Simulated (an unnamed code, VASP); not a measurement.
# One calculation of Li3CuAu2, two programs

The input INCAR:

```
ALGO = Normal
EDIFF = 1E-7
EDIFFG = -0.04
ENCUT = 600
GGA = PE
IBRION = 2
ISIF = 3
ISMEAR = 0
LASPH = True
LCHARG = False
LREAL = False
LWAVE = False
NELM = 100
NSW = 90
PREC = Accurate
SIGMA = 0.1
```

File KPOINTS:

```
k-points
0
Gamma
  6 6 2
```

POSCAR

```
Li3CuAu2
1.0
    2.6166865400      0.0000000000      0.0000000000
   -1.3083432700      2.2661170200      0.0000000000
    0.0000000000      0.0000000000     12.1250583600
Li Cu Au
3 1 2
Direct
    0.0000000000      0.0000000000      0.3241818400
    0.0000000000      0.0000000000      0.6575749400
    0.3333333300      0.6666666700      0.8333034500
    0.0000000000      0.0000000000      0.0000000000
    0.3333333300      0.6666666700      0.1574852900
    0.3333333300      0.6666666700      0.4908783900
```

Input for the unnamed code:

```yaml
crystal:
  lattice:
    - [2.61668654, 0.0, 0.0]
    - [-1.30834327, 2.26611702, 0.0]
    - [0.0, 0.0, 12.12505836]
  atoms:
    - { symbol: Li, position: [0.0, 0.0, 0.32418184] }
    - { symbol: Li, position: [0.0, 0.0, 0.65757494] }
    - { symbol: Li, position: [0.33333333, 0.66666667, 0.83330345] }
    - { symbol: Cu, position: [0.0, 0.0, 0.0] }
    - { symbol: Au, position: [0.33333333, 0.66666667, 0.15748529] }
    - { symbol: Au, position: [0.33333333, 0.66666667, 0.49087839] }
basis:
  ecutwfc: 420
kpoints:
  mp_grid: { grid: [6, 6, 2] }
hamiltonian:
  xc: pbe
scf:
  occupations: { method: gaussian, width: 0.1 }
  lower_state_search: "off"
output:
  forces: true
  stress: true
  eigenvalues: true
relax:
  adjacent_minimum: "off"
  f_tol: 0.04
  max_steps: 70
  cell: { stress_tol: 0.4 }
```

Alike in both runs: task relaxation of cell and atoms; functional PBE; k mesh 6 × 6 × 2; occupations gaussian, width 0.1 eV; no spin polarisation.

|  | VASP | unnamed code |
| --- | --- | --- |
| version | VASP 6.6.1 | unnamed code |
| potentials or method | VASP PAW PBE potentials, release 64 (Li_sv, Cu, Au), cutoff 600 eV | scalar-relativistic, plane waves, PAW |
| valence electrons in the cell | 42 | 66 |

```csv
,VASP,unnamed code,unnamed code less VASP
"gap on the k mesh at the Fermi level, each at its own relaxed structure (eV)",none,none,-
relaxed volume (Å³/atom),16.09,16.17,+0.086
relaxed length of the cell vector where the two differ most in proportion (Å),2.927,2.934,+0.0071
```

A gap of «none» marks a metal or a gap that the smearing closes. VASP's potentials hold 42 valence electrons a cell and the unnamed code's 66, so a difference there can come from the potentials and not from the codes.

The k mesh is coarse, so the values compare programs but aren't converged. Neither program's run includes spin-orbit coupling. Noted on VASP's run: the cutoff is under 1.25 times that of the potentials, so the pressure is a little rough; the volume moved by over 15 %.

How long it took:

- unnamed code: 87 s of wall time on 1 thread of an Intel Xeon at 2.5 GHz (Skylake/Cascade Lake), started by `dft run input.yaml --threads 1 --pin off --max-ram 2560MiB --backend cpu --events-out ev --progress --plain --runs-dir out`.

Each run was timed once on a shared host, so it is rough. The unnamed code's time covers its whole relaxation, of 9 steps. The unnamed code was a development build. These times show the scale of the cost.
